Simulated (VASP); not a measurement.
A run of VASP 6.6.1:

File INCAR:

```
SYSTEM = Cl
ALGO = Normal ; EDIFF = 1E-7
ENCUT = 520 ; GGA = PE
ISIF = 2 ; ISMEAR = 0
LASPH = .True. ; LCHARG = .True.
LELF = .True. ; LREAL = .False.
LVHAR = .True. ; LWAVE = .False.
NBANDS = 10 ; NELM = 80
PREC = Accurate ; SIGMA = 0.1
```

KPOINTS

```
k-points
0
Gamma
  22 22 22
  0 0 0
```

The input POSCAR:

```
Cl
1.0
   -1.2878014315      1.2878014315      3.6106151712
    1.2878014315     -1.2878014315      3.6106151712
    1.2878014315      1.2878014315     -3.6106151712
Cl
1
Direct
    0.0000000000      0.0000000000      0.0000000000
```

Potentials or basis: VASP PAW PBE potentials, release 64 (Cl).

Command:

```console
$ cat potpaw_PBE.64/Cl/POTCAR > POTCAR
$ mpirun -np 1 vasp_std > vasp.out
```

Hardware: 1 thread of AMD EPYC 9R45 96-Core Processor (Zen 5), on a shared host.

Q: How long does it take, and how much memory?

A: It took 2.1 min on 1 thread of AMD EPYC 9R45 96-Core Processor (Zen 5) (shared host), peak memory 0.26 GiB. Counts: scf iterations 12, k points 834.
